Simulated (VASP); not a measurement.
Wanted: the native input for a VASP 6.6.1 run.

```yaml
Task: single point
Functional: r2SCAN
Potentials_or_basis: VASP PAW PBE potentials, release 64 (In_d, As)
Cutoff: 520 eV
k_mesh: 8 × 8 × 8
Occupations: fermi-dirac, width 0.02 eV
Spin: no spin polarisation
Dipole_correction: no
Further_INCAR_settings: ALGO = Normal; EDIFF = 1e-06; NBANDS = 16
```

Crystal: InAs.

```
In As
1.0
    -0.08056    3.05040    3.05040
     3.05040   -0.08056    3.05040
     3.05040    3.05040   -0.08056
In As
1 1
Direct
  0.99785 0.99785 0.99785
  0.25215 0.25215 0.25215
```

This cell differs from its parent crystal: epitaxial 111 strain +2.5%.

One way to write it, as run:

POSCAR

```
InAs
1.0
   -0.0805579823      3.0503972504      3.0503972504
    3.0503972504     -0.0805579823      3.0503972504
    3.0503972504      3.0503972504     -0.0805579823
In As
1 1
Direct
   -0.0021474176     -0.0021474176     -0.0021474176
    0.2521474176      0.2521474176      0.2521474176
```

INCAR.step1

```
SYSTEM = InAs
  ALGO = Normal
  EDIFF = 1E-4
  ENCUT = 520
  GGA = PE
  ISMEAR = -1
  LASPH = .True.
  LCHARG = .False.
  LREAL = .False.
  LWAVE = .True.
  NBANDS = 16
  NELM = 80
  PREC = Accurate
  SIGMA = 0.02
```

INCAR.step2

```
SYSTEM = InAs
  ALGO = Normal
  EDIFF = 1E-6
  ENCUT = 520
  ISIF = 2
  ISMEAR = -1
  ISTART = 1
  LASPH = .True.
  LCHARG = .False.
  LMIXTAU = .True.
  LREAL = .False.
  LWAVE = .False.
  METAGGA = R2SCAN
  NBANDS = 16
  NELM = 80
  PREC = Accurate
  SIGMA = 0.02
```

KPOINTS

```
k-points
0
Gamma
  8 8 8
  0 0 0
```

Potentials or basis: VASP PAW PBE potentials, release 64 (In_d, As).

The run is started by

```console
$ cat potpaw_PBE.64/In_d/POTCAR potpaw_PBE.64/As/POTCAR > POTCAR
$ cp INCAR.step1 INCAR
$ mpirun -np 1 vasp_std > vasp.out
$ cp INCAR.step2 INCAR
$ mpirun -np 1 vasp_std > vasp.out
```

Results of the run:

| Property | Result |
| --- | --- |
| Pressure | -1.8 GPa |
| Largest force | 0.010 eV/Å |
| Band gap on the k mesh | 0.22 eV, indirect (least direct gap 0.25 eV) |

Caveat: the cell differs from its parent crystal (epitaxial 111 strain +2.5%); the PAW data sets were made with another functional, which shifts forces and pressure a little; spin-orbit coupling is left out, which moves the levels of the heavy elements.

Wall time 5.4 min on 1 thread of AMD EPYC 7R43 64-Core Processor (Zen 3), with other jobs on the host, peak memory 0.19 GiB.
